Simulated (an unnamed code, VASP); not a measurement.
# WS2F in VASP and in the unnamed code

The input INCAR:

```
SYSTEM = WS2F
  PREC = Accurate
  ENCUT = 520
  EDIFF = 1E-6
  ISMEAR = 0
  SIGMA = 0.1
  LREAL = .False.
  LASPH = .True.
  NELM = 200
  ALGO = Normal
  ISIF = 2
  LWAVE = .False.
  LCHARG = .True.
  ISPIN = 2
  MAGMOM = 0 0 0 1
  LORBIT = 11
  LMAXMIX = 4
  LDIPOL = .True.
  IDIPOL = 3
  DIPOL = 0.5 0.5 0.319
  GGA = PE
  IVDW = 12
  LELF = .True.
  LVHAR = .True.
  LVACPOTAV = .True.
  NBANDS = 28
  GGA_COMPAT = .False.
  NELMDL = -8
```

File KPOINTS:

```
Automatic mesh
0
Gamma
  9 9 1
  0 0 0
```

Contents of POSCAR:

```
WS2F
1.0
    3.1686762138      0.0000000000      0.0000000000
   -1.5843381069      2.7441540975      0.0000000000
    0.0000000000      0.0000000000     20.1857338890
W S F
1 2 1
Direct
    0.0000000000      0.0000000000      0.2770702802
    0.3333333333      0.6666666667      0.3559808094
    0.6666666667      0.3333333333      0.1981597509
    0.7777777778      0.2222222222      0.4436664992
```

Input for the unnamed code:

```yaml
crystal:
  lattice:
    - [3.1686762138, 0.0, 0.0]
    - [-1.5843381069, 2.7441540975, 0.0]
    - [0.0, 0.0, 20.185733889]
  atoms:
    - { symbol: W, position: [0.0, 0.0, 0.2770702802] }
    - { symbol: S, position: [0.3333333333, 0.6666666667, 0.3559808094] }
    - { symbol: S, position: [0.6666666667, 0.3333333333, 0.1981597509] }
    - { symbol: F, position: [0.7777777778, 0.2222222222, 0.4436664992], spin: 1.0 }
basis:
  ecutwfc: 420
kpoints:
  mp_grid: { grid: [9, 9, 1] }
hamiltonian:
  xc: pbe
  pseudopotentials: { kind: paw, paw: { folder: soft_1 } }
  dispersion: d3bj
scf:
  occupations: { method: gaussian, width: 0.1 }
output:
  forces: true
  eigenvalues: true
  populations: true
magnetization:
  spin_polarized: true
efield:
  axis: 3
  dipole_correction: true
  ramp_width: 0.04
```

Alike in both runs: task single point; functional PBE; dispersion D3(BJ); k mesh 9 × 9 × 1; occupations gaussian, width 0.1 eV; collinear spin.

```csv
,VASP,unnamed code
version,VASP 6.6.1,unnamed code
potentials or method,"VASP PAW PBE potentials, release 64 (W_sv, S, F), cutoff 520 eV","scalar-relativistic, plane waves, PAW"
valence electrons in the cell,33,33
```

VASP gave:

- gap on the k mesh at the Fermi level (eV): none
- rms of the force components (eV/Å): 0.525
- net moment per atom (μB): 0.00
- size of the moment on the site where the two differ most (μB): 0.00
- work function, face that differs most (eV): 10.24

**Question.** Which values does the unnamed code return?

**Answer.** gap on the k mesh at the Fermi level (eV): none; rms of the force components (eV/Å): 0.487; net moment per atom (μB): 0.12; size of the moment on the site where the two differ most (μB): 0.31; work function, face that differs most (eV): 10.07.

The net moments are unlike, so the other rows may belong to different states. Site moments also hang on the region over which each program counts them. Atom by atom the forces differ by 0.042 eV/Å (rms over components). A gap of «none» marks a metal or a gap that the smearing closes. The unnamed code's warnings: stability check not made.

Spin-orbit coupling is off throughout.

Time and hardware:

- unnamed code: 54 s of wall time on 1 thread of an Arm Neoverse N1, started by `dft run input.yaml --threads 1 --pin off --max-ram 3072MiB --backend cpu --events-out ev --progress --plain --runs-dir out`.

Each run was timed once on a host shared with other jobs, which can slow it. A run may also have computed things that aren't shown. The unnamed code was a development build.
